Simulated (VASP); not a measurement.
A run of VASP 6.6.1 is set up as follows.

INCAR

```
  ALGO = Normal
  EDIFF = 1E-6
  EDIFFG = -0.04
  ENCUT = 600
  GGA = PE
  IBRION = 2
  ISIF = 3
  ISMEAR = 0
  LASPH = True
  LCHARG = False
  LREAL = False
  LWAVE = False
  NELM = 80
  NSW = 90
  PREC = Accurate
  SIGMA = 0.1
```

Contents of KPOINTS:

```
k-points
0
Gamma
  6 6 4
```

File POSCAR:

```
Lu5N
1.0
    5.4475220768      0.0000000000      0.0000000000
   -2.7237610384      4.7176925062      0.0000000000
    0.0000000000      0.0000000000      5.8290797774
Lu N
5 1
Direct
    0.3333333333      0.6666666667      0.7544208740
    0.6666666667      0.3333333333      0.7544208740
    0.6666666667      0.3333333333      0.2455791260
    0.3333333333      0.6666666667      0.2455791260
    0.0000000000      0.0000000000      0.0000000000
    0.0000000000      0.0000000000      0.5000000000
```

Potentials or basis: VASP PAW PBE potentials, release 64 (Lu, N).

The run is started by

```sh
$ cat potpaw_PBE.64/Lu/POTCAR potpaw_PBE.64/N/POTCAR > POTCAR
$ mpirun -np 1 vasp_std > vasp.out
```

(1) Predict the band gap on the k mesh.

(2) Predict the space group after relaxing (to 0.1 Å).

Results:

(1) zero (bands 65 and 66 overlap by 0.46 eV).

(2) P6/mmm (No. 191).

Caveat: spin-orbit coupling is left out, which moves the levels of the heavy elements.

The PBE cell relaxation behind this (6 atoms in its input) needed 20 min (wall time) on one MPI rank of Intel Xeon 6975P-C (Granite Rapids). The host was shared, so the time is rough.
